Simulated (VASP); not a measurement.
# MgCdTe2 (P1) in VASP: a series of runs

MgCdTe2 is run at these levels: PBE+D3(BJ), PBEsol; tasks: single point.

All numbers are computed with VASP 6.6.1; they aren't measurements. Logs are shortened: lines on timing, memory, paths and dates and some standing lists are left out, and cuts for length are marked.

**1. The cell of the first run**

The typed cell holds 4 atoms: a = 4.553 Å, b = 4.553 Å, c = 6.483 Å, α = 90.00°, β = 90.00°, γ = 90.00°.

**2. Single point, PBE+D3(BJ)**

INCAR reads:

```
SYSTEM = MgCdTe2
PREC     = Accurate       ! precision mode
ENCUT    = 520            ! plane-wave cutoff, eV
EDIFF    = 1E-6           ! SCF threshold, eV
ISMEAR   = -1             ! smearing method
SIGMA    = 0.05           ! smearing width, eV
LREAL    = .FALSE.        ! projectors in reciprocal space
LASPH    = .TRUE.         ! aspherical terms in the spheres
NELM     = 120            ! most SCF steps
ALGO     = Normal         ! electronic algorithm
ISIF     = 2              ! what is computed and relaxed
LWAVE    = .FALSE.        ! write WAVECAR
LCHARG   = .FALSE.        ! write CHGCAR
GGA      = PE             ! functional
IVDW     = 12             ! dispersion correction
NBANDS   = 21             ! bands
GGA_COMPAT= .FALSE.
```

KPOINTS reads:

```
Automatic mesh
0
G
  4 4 2
  0 0 0
```

POSCAR reads:

```
MgCdTe2
1.0
    3.2194050000      3.2194050000      0.0000000000
   -3.2194050000      3.2194050000      0.0000000000
    0.0000000000      0.0000000000      6.4829680000
Cd Te Mg
1 2 1
Direct
    0.9970150000      0.9977610000      0.9984700000
    0.5024930000      0.9984250000      0.2537740000
    0.9939190000      0.4964720000      0.7527470000
    0.4976470000      0.4977630000      0.5003970000
```

Potentials or basis: VASP PAW PBE potentials, release 64 (Cd, Te, Mg).

Started as:

```sh
> cat potpaw_PBE.64/Cd/POTCAR potpaw_PBE.64/Te/POTCAR potpaw_PBE.64/Mg/POTCAR > POTCAR
> mpirun -np 1 vasp_std > vasp.out
```

OUTCAR:

```text
SYSTEM = MgCdTe2
   PREC = Accurate
   ENCUT = 520
   EDIFF = 1E-6
   ISMEAR = -1
   LREAL = .FALSE.
   LASPH = .TRUE.
   NELM = 120
   ISIF = 2
   GGA = PE
   IVDW = 12
 IVDW          = 12

 ion  position               nearest neighbor table
   1  0.997  0.998  0.998-   3 2.77   3 2.78   2 2.79   2 2.83
   2  0.502  0.998  0.254-   4 2.78   4 2.78   1 2.79   1 2.83
   3  0.994  0.496  0.753-   1 2.77   1 2.78   4 2.79   4 2.82
   4  0.498  0.498  0.500-   2 2.78   2 2.78   3 2.79   3 2.82

  LATTYP: Found a simple tetragonal cell.
 ALAT       =     4.5529262138
 C/A-ratio  =     1.4239123798

  Lattice vectors:

 A1 = (   3.2194050000,   3.2194050000,   0.0000000000)
 A2 = (  -3.2194050000,   3.2194050000,   0.0000000000)
 A3 = (   0.0000000000,   0.0000000000,   6.4829680000)

Analysis of symmetry for initial positions (statically):
=====================================================================
 Subroutine PRICEL returns:
 Original cell was already a primitive cell.

 Routine SETGRP: Setting up the symmetry group for a
 simple tetragonal supercell.

 Subroutine GETGRP returns: Found  1 space group operations
 (whereof  1 operations were pure point group operations)
 out of a pool of 16 trial point group operations.

The static configuration has the point symmetry C_1 .

Analysis of symmetry for dynamics (positions and initial velocities):
=====================================================================
 Subroutine PRICEL returns:
 Original cell was already a primitive cell.

 Routine SETGRP: Setting up the symmetry group for a
 simple tetragonal supercell.

 Subroutine GETGRP returns: Found  1 space group operations
 (whereof  1 operations were pure point group operations)
 out of a pool of 16 trial point group operations.

The dynamic configuration has the point symmetry C_1 .

 Subroutine INISYM returns: Found  1 space group operations
 (whereof  1 operations are pure point group operations),
 and found     1 'primitive' translations

----------------------------------------------------------------------------------------

                                     Primitive cell

  volume of cell :     134.3863

  direct lattice vectors                    reciprocal lattice vectors
     3.219405000  3.219405000  0.000000000     0.155308201  0.155308201  0.000000000
    -3.219405000  3.219405000  0.000000000    -0.155308201  0.155308201  0.000000000
     0.000000000  0.000000000  6.482968000     0.000000000  0.000000000  0.154250337

  length of vectors
     4.552926214  4.552926214  6.482968000     0.219638965  0.219638965  0.154250337

  position of ions in fractional coordinates (direct lattice)
     0.997015000  0.997761000  0.998470000
     0.502493000  0.998425000  0.253774000
     0.993919000  0.496472000  0.752747000
     0.497647000  0.497763000  0.500397000

  ion indices of the primitive-cell ions
   primitive index   ion index
                 1           1
                 2           2
                 3           3
                 4           4

----------------------------------------------------------------------------------------

 KPOINTS: Automatic mesh

Automatic generation of k-mesh.
 Grid dimensions read from file:
 generate k-points for:    4    4    2

 Generating k-lattice:

  Cartesian coordinates                     Fractional coordinates (reciprocal lattice)
     0.038827050  0.038827050  0.000000000     0.250000000  0.000000000  0.000000000
    -0.038827050  0.038827050  0.000000000     0.000000000  0.250000000  0.000000000
     0.000000000  0.000000000  0.077125169     0.000000000  0.000000000  0.500000000

  Length of vectors
     0.054909741  0.054909741  0.077125169

  Shift w.r.t. Gamma in fractional coordinates (k-lattice)
     0.000000000  0.000000000  0.000000000

 Subroutine IBZKPT returns following result:
 ===========================================

 Found     20 irreducible k-points:

 Following reciprocal coordinates:
            Coordinates               Weight
  0.000000  0.000000  0.000000      1.000000
  0.250000  0.000000  0.000000      2.000000
  0.000000  0.250000  0.000000      2.000000
  0.500000  0.000000  0.000000      1.000000
  0.000000  0.500000  0.000000      1.000000
  0.250000  0.250000  0.000000      2.000000
[... 12 lines left out ...]
 -0.250000  0.500000  0.500000      2.000000
  0.500000  0.500000  0.500000      1.000000
   k-points           NKPTS =     20   k-points in BZ     NKDIM =     20   number of bands    NBANDS=     21
   number of dos      NEDOS =    301   number of ions     NIONS =      4
   total plane-waves  NPLWV =  62208
   dimension x,y,z NGX =    36 NGY =   36 NGZ =   48
   dimension x,y,z NGXF=    72 NGYF=   72 NGZF=   96
   ions per type =               1   2   1
   NGX,Y,Z   is equivalent  to a cutoff of  13.15, 13.15, 12.31 a.u.
   NGXF,Y,Z  is equivalent  to a cutoff of  26.29, 26.29, 24.62 a.u.
 SYSTEM =  MgCdTe2
   PREC   = accura    normal or accurate (medium, high low for compatibility)
   ISTART =      0    job   : 0-new  1-cont  2-samecut
   ICHARG =      2    charge: 1-file 2-atom 10-const
   ISPIN  =      1    spin polarized calculation?
   LNONCOLLINEAR =      F non collinear calculations
   LSORBIT =      F    spin-orbit coupling
   LASPH  =      T    aspherical Exc in radial PAW
   ENCUT  =  520.0 eV  38.22 Ry    6.18 a.u.   8.47  8.47 12.05*2*pi/ulx,y,z
   NELM   =    120;   NELMIN=  2; NELMDL= -5     # of ELM steps
   EDIFF  = 0.1E-05   stopping-criterion for ELM
   LREAL  =      F    real-space projection
[... 7 lines left out ...]
   TEBEG  =    0.0;   TEEND  =   0.0 temperature during run
   PSTRESS=    0.0 pullay stress
   NELECT =      26.0000    total number of electrons
   NUPDOWN=      -1.0000    fix difference up-down
   EMIN   =  10.00;   EMAX   =-10.00  energy-range for DOS
   EFERMI =   0.00;   METHOD = LEGACY
   ISMEAR =    -1;   SIGMA  =   0.05  broadening in eV -4-tet -1-fermi 0-gaus
   EFERMI_NEDOS =   21; number of points for ismear=-14 and -15
   IALGO  =     38    algorithm
   IMIX   =      4    mixing-type and parameters
     AMIX     =   0.40;   BMIX     =  1.00
     AMIX_MAG =   1.60;   BMIX_MAG =  1.00
  volume/ion in A,a.u.               =      33.60       226.72
  Fermi-wavevector in a.u.,A,eV,Ry     =   0.946849  1.789286 12.197947  0.896524
  Thomas-Fermi vector in A             =   2.074887
   LORBIT       =      0    0 simple, 1 ext, 2 COOP (PROOUT), +10 PAW based schemes
   GGA     = PE    functional components
   LHFCALC =     F    Hartree Fock is set to
   AEXX    =    0.0000 exact exchange contribution
   IVDW    =    12    specifies the selected vdW correction
   LEPSILON=     F    determine dielectric tensor
   LRPA    =     F    only Hartree local field effects (RPA)
 non-spin polarized calculation
  energy-cutoff  :      520.00
  volume of cell :      134.39
 maximum number of plane-waves:      3648
 NGX is ok and might be reduce to    36
   NGX = 17   NGY = 17   NGZ = 25

 number of electron      25.9999997 magnetization

 Free energy of the ion-electron system (eV)
  ---------------------------------------------------
  ext. energy  EPLUGINS =         0.00000000
  ---------------------------------------------------
  free energy    TOTEN  =       -11.10730953 eV

  energy without entropy =      -11.10730949  energy(sigma->0) =      -11.10730951

 E-fermi :   2.9993     XC(G=0):  -8.2467

 val. band max:        2.2277873476   @ k =   0.0000   0.0000   0.0000
 cond. band min:       3.7419166910   @ k =   0.0000   0.0000   0.0000
 fundamental gap:      1.5141293434
 Fermi energy:         2.9992510819

 k-point     1 :       0.0000    0.0000    0.0000
  band No.  band energies     occupation
      1      -8.5328      2.00000
      2      -7.9068      2.00000
      3      -5.7775      2.00000
      4      -5.7484      2.00000
      5      -5.6340      2.00000
      6      -5.5593      2.00000
[... 13 lines left out ...]
     20      10.2564      0.00000
     21      11.0134      0.00000

 k-point     2 :       0.2500    0.0000    0.0000
  band No.  band energies     occupation
      1      -8.3673      2.00000
      2      -7.9190      2.00000
      3      -5.7733      2.00000
      4      -5.7109      2.00000
      5      -5.6008      2.00000
      6      -5.5755      2.00000
[... 13 lines left out ...]
     20       9.6390      0.00000
     21       9.7263      0.00000

 k-point     3 :       0.0000    0.2500    0.0000
  band No.  band energies     occupation
      1      -8.3664      2.00000
      2      -7.9137      2.00000
      3      -5.7439      2.00000
      4      -5.7282      2.00000
      5      -5.6074      2.00000
      6      -5.5769      2.00000
[... 13 lines left out ...]
     20       9.6340      0.00000
     21       9.7176      0.00000

 k-point     4 :       0.5000    0.0000    0.0000
  band No.  band energies     occupation
      1      -8.0813      2.00000
      2      -8.0431      2.00000
      3      -5.7690      2.00000
      4      -5.6587      2.00000
      5      -5.5917      2.00000
      6      -5.4984      2.00000
[... 13 lines left out ...]
     20       8.2894      0.00000
     21       8.4375      0.00000

 k-point     5 :       0.0000    0.5000    0.0000
  band No.  band energies     occupation
      1      -8.1080      2.00000
      2      -8.0036      2.00000
      3      -5.7391      2.00000
      4      -5.6585      2.00000
      5      -5.5946      2.00000
      6      -5.5258      2.00000
[... 13 lines left out ...]
     20       8.2761      0.00000
     21       8.3198      0.00000
[... 286 lines left out ...]
     20       8.3460      0.00000
     21       8.3862      0.00000

 k-point    18 :       0.5000    0.2500    0.5000
  band No.  band energies     occupation
      1      -7.9988      2.00000
      2      -7.9585      2.00000
      3      -5.7291      2.00000
      4      -5.6178      2.00000
      5      -5.6004      2.00000
      6      -5.4254      2.00000
[... 13 lines left out ...]
     20       9.2202      0.00000
     21       9.6300      0.00000

 k-point    19 :      -0.2500    0.5000    0.5000
  band No.  band energies     occupation
      1      -8.0229      2.00000
      2      -7.9271      2.00000
      3      -5.7131      2.00000
      4      -5.6191      2.00000
      5      -5.5990      2.00000
      6      -5.4491      2.00000
[... 13 lines left out ...]
     20       9.2429      0.00000
     21       9.7292      0.00000

 k-point    20 :       0.5000    0.5000    0.5000
  band No.  band energies     occupation
      1      -7.9343      2.00000
      2      -7.8669      2.00000
      3      -5.6741      2.00000
      4      -5.6423      2.00000
      5      -5.5817      2.00000
      6      -5.3211      2.00000
[... 13 lines left out ...]
     20       8.2638      0.00000
     21       8.7072      0.00000

------------------------ aborting loop because EDIFF is reached ----------------------------------------

 Edisp (eV)   -1.27224

 E8    (eV) :    -0.5708

  FORCE on cell =-STRESS in cart. coord.  units (eV):
  Direction    XX          YY          ZZ          XY          YZ          ZX
  --------------------------------------------------------------------------------------
  -------------------------------------------------------------------------------------
  Total       0.43964     0.43761     0.13509    -0.32310    -0.08519    -0.04096
  in kB       5.24143     5.21721     1.61060    -3.85201    -1.01570    -0.48827
  external pressure =        4.02 kB  Pullay stress =        0.00 kB

 VOLUME and BASIS-vectors are now :
 -----------------------------------------------------------------------------
  energy-cutoff  :      520.00
  volume of cell :      134.39
      direct lattice vectors                 reciprocal lattice vectors
     3.219405000  3.219405000  0.000000000     0.155308201  0.155308201  0.000000000
    -3.219405000  3.219405000  0.000000000    -0.155308201  0.155308201  0.000000000
     0.000000000  0.000000000  6.482968000     0.000000000  0.000000000  0.154250337

 POSITION                                       TOTAL-FORCE (eV/Angst)
 -----------------------------------------------------------------------------------
     -0.00240      6.42199      6.47305         0.104632      0.058510      0.165644
     -1.59661      4.83206      1.64521        -0.089251     -0.116896      0.218346
      1.60148      4.79817      4.88003         0.038045      0.094779     -0.445738
     -0.00037      3.20463      3.24406        -0.053427     -0.036392      0.061749
 -----------------------------------------------------------------------------------
    total drift:                               -0.000118     -0.000295     -0.000592

  FREE ENERGIE OF THE ION-ELECTRON SYSTEM (eV)
  ---------------------------------------------------
  free  energy   TOTEN  =       -12.3795518477 eV

  energy  without entropy=      -12.3795518111  energy(sigma->0) =      -12.37955183
```

Run time: 47 s. Hardware: 1 thread of Intel Xeon (Emerald Rapids), shared host; peak memory 0.28 GiB.

What came out:

| Item | Value |
| --- | --- |
| Free energy | -12.3796 eV |
| Pressure | 0.4 GPa |
| Largest force | 0.457 eV/Å |
| Band gap on the k mesh | 1.51 eV |
| Dispersion energy per atom | -0.318 eV |

Forces in eV/Å, atoms in the order of the input:
```
Cd   0.105  0.059  0.166
Te  -0.089 -0.117  0.218
Te   0.038  0.095 -0.446
Mg  -0.053 -0.036  0.062
```

Caveat: the k points lie up to 0.48 Å⁻¹ apart; three body term missing; spin-orbit coupling is left out, which moves the levels of the heavy elements.

**3. Single point, PBEsol**

INCAR reads:

```
SYSTEM = MgCdTe2
  PREC = Accurate
  ENCUT = 520
  EDIFF = 1E-6
  ISMEAR = -1
  SIGMA = 0.05
  LREAL = .False.
  LASPH = .True.
  NELM = 120
  ALGO = Normal
  ISIF = 2
  LWAVE = .False.
  LCHARG = .False.
  GGA = PS
  NBANDS = 21
  GGA_COMPAT = .False.
```

KPOINTS reads:

```
Automatic mesh
0
Gamma
  4 4 2
  0 0 0
```

POSCAR is that of step 2.

Potentials or basis: VASP PAW PBE potentials, release 64 (Cd, Te, Mg).

Started as:

```sh
> cat potpaw_PBE.64/Cd/POTCAR potpaw_PBE.64/Te/POTCAR potpaw_PBE.64/Mg/POTCAR > POTCAR
> mpirun -np 1 vasp_std > vasp.out
```

It took 44 s on 1 thread of Intel Xeon 8481C, shared host; peak memory 0.26 GiB.

It converged, with:

```
Free energy            : -12.3223 eV
Pressure               : 0.4 GPa
Largest force          : 0.297 eV/Å
Band gap on the k mesh : 1.40 eV
```

Forces in eV/Å, atoms in the order of the input:
```
Cd   0.096  0.053  0.159
Te  -0.082 -0.109  0.060
Te   0.038  0.091 -0.280
Mg  -0.052 -0.035  0.060
```

Stress tensor (GPa, compression positive):
```
 0.54 -0.35 -0.04
-0.35  0.53 -0.09
-0.04 -0.09  0.13
```

Levels at points of the mesh, in eV from the valence-band top:
```tsv
k point	band 11	band 12	band 13	band 14	band 15	band 16
(0.00, 0.00, 0.00)	-0.08	-0.05	0.00	1.40	2.60	3.10
(0.50, 0.00, 0.00)	-1.86	-0.75	-0.62	3.36	3.92	5.31
(0.00, 0.50, 0.00)	-1.87	-0.73	-0.55	3.43	3.94	5.34
(0.50, 0.50, 0.00)	-1.62	-1.60	-1.59	2.46	2.52	2.56
(0.00, 0.00, 0.50)	-1.12	-0.75	-0.70	3.15	3.46	3.59
(0.50, 0.00, 0.50)	-0.73	-0.57	-0.56	1.96	2.85	5.04
(0.00, 0.50, 0.50)	-0.71	-0.61	-0.49	1.99	2.87	5.04
(0.50, 0.50, 0.50)	-2.07	-1.93	-1.91	4.41	4.43	4.58
```

Caveat: the k points lie up to 0.48 Å⁻¹ apart; the PAW data sets were made with another functional, which shifts forces and pressure a little; spin-orbit coupling is left out, which moves the levels of the heavy elements.
